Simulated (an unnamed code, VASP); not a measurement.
# Al3GaN4 in VASP and in the unnamed code

File POSCAR:

```
Al3GaN4
1.0
    4.4012397301      0.0000000000      0.0000000000
    0.0000000000      4.4012397301      0.0000000000
    0.0000000000      0.0000000000      4.4012397301
Al Ga N
3 1 4
Direct
    0.5000000000      0.5000000000      0.0000000000
    0.5000000000      0.0000000000      0.5000000000
    0.0000000000      0.5000000000      0.5000000000
    0.0000000000      0.0000000000      0.0000000000
    0.7444600747      0.7444600747      0.2555399253
    0.7444600747      0.2555399253      0.7444600747
    0.2555399253      0.7444600747      0.7444600747
    0.2555399253      0.2555399253      0.2555399253
```

Contents of INCAR.step1:

```
ALGO     = Normal         # electronic algorithm
EDIFF    = 1E-4           # SCF threshold, eV
ENCUT    = 520            # plane-wave cutoff, eV
GGA      = PE             # functional
ISMEAR   = 0              # smearing method
LASPH    = T              # aspherical terms in the spheres
LCHARG   = F              # write CHGCAR
LREAL    = F              # projectors in reciprocal space
LWAVE    = T              # write WAVECAR
NBANDS   = 31             # bands
NELM     = 100            # most SCF steps
PREC     = Accurate       # precision mode
SIGMA    = 0.01           # smearing width, eV
```

INCAR.step2

```
ALGO     = Normal         # electronic algorithm
EDIFF    = 1E-7           # SCF threshold, eV
ENCUT    = 520            # plane-wave cutoff, eV
ISIF     = 2              # what is computed and relaxed
ISMEAR   = 0              # smearing method
ISTART   = 1            
LASPH    = T              # aspherical terms in the spheres
LCHARG   = F              # write CHGCAR
LMIXTAU  = T            
LREAL    = F              # projectors in reciprocal space
LWAVE    = F              # write WAVECAR
METAGGA  = R2SCAN         # meta-GGA
NBANDS   = 31             # bands
NELM     = 100            # most SCF steps
PREC     = Accurate       # precision mode
SIGMA    = 0.01           # smearing width, eV
```

Contents of KPOINTS:

```
k-points
0
Gamma
  6 6 6
```

Input for the unnamed code:

```yaml
crystal:
  lattice:
    - [4.4012397301, 0.0, 0.0]
    - [0.0, 4.4012397301, 0.0]
    - [0.0, 0.0, 4.4012397301]
  atoms:
    - { symbol: Al, position: [0.5, 0.5, 0.0] }
    - { symbol: Al, position: [0.5, 0.0, 0.5] }
    - { symbol: Al, position: [0.0, 0.5, 0.5] }
    - { symbol: Ga, position: [0.0, 0.0, 0.0] }
    - { symbol: "N", position: [0.7444600747, 0.7444600747, 0.2555399253] }
    - { symbol: "N", position: [0.7444600747, 0.2555399253, 0.7444600747] }
    - { symbol: "N", position: [0.2555399253, 0.7444600747, 0.7444600747] }
    - { symbol: "N", position: [0.2555399253, 0.2555399253, 0.2555399253] }
kpoints:
  mp_grid: { grid: [6, 6, 6] }
  band_path:
    path:
      - [0.0, 0.0, 0.0]
      - [0.0, 0.5, 0.0]
      - [0.5, 0.5, 0.0]
      - [0.5, 0.5, 0.5]
      - [-0.109375, -0.109375, 0.0]
      - [-0.018229, 0.0, 0.0]
    npoints: 1
hamiltonian:
  xc: r2scan
scf:
  occupations: { method: fixed }
  n_extra_bands: 6
output:
  forces: true
  stress: true
  eigenvalues: true
```

Alike in both runs: task single point; functional r2SCAN; k mesh 6 × 6 × 6; no spin polarisation.

```csv
,VASP,unnamed code
version,VASP 6.6.1,unnamed code
potentials or method,"VASP PAW PBE potentials, release 64 (Al, Ga_d, N)","plane waves, PAW"
plane-wave cutoff (eV),520,500
occupations,"gaussian, width 0.01 eV",fixed
valence electrons in the cell,42,42
```

|  | VASP | unnamed code | unnamed code less VASP |
| --- | --- | --- | --- |
| gap on the k mesh at the Fermi level (eV) | 4.00 | 4.01 | +0.005 |
| pressure (GPa) | 0.0 | 0.0 | 0.00 |
| rms of the force components (eV/Å) | 0.031 | 0.000 | -0.0308 |

VASP's potentials were made for PBE, not for r2SCAN. Atom by atom the forces differ by 0.031 eV/Å (rms over components).

How long it took:

- unnamed code: 4.7 s of wall time on 4 threads of an Arm Neoverse V1, started by `dft run input.yaml --threads 4 --pin off --max-ram 5529MiB --backend cpu --events-out ev --progress --plain --runs-dir out`.

Each time is that of a single run on a shared host, so it is rough. A run may also have computed things that aren't shown. The unnamed code was a development build. These times show the scale of the cost.
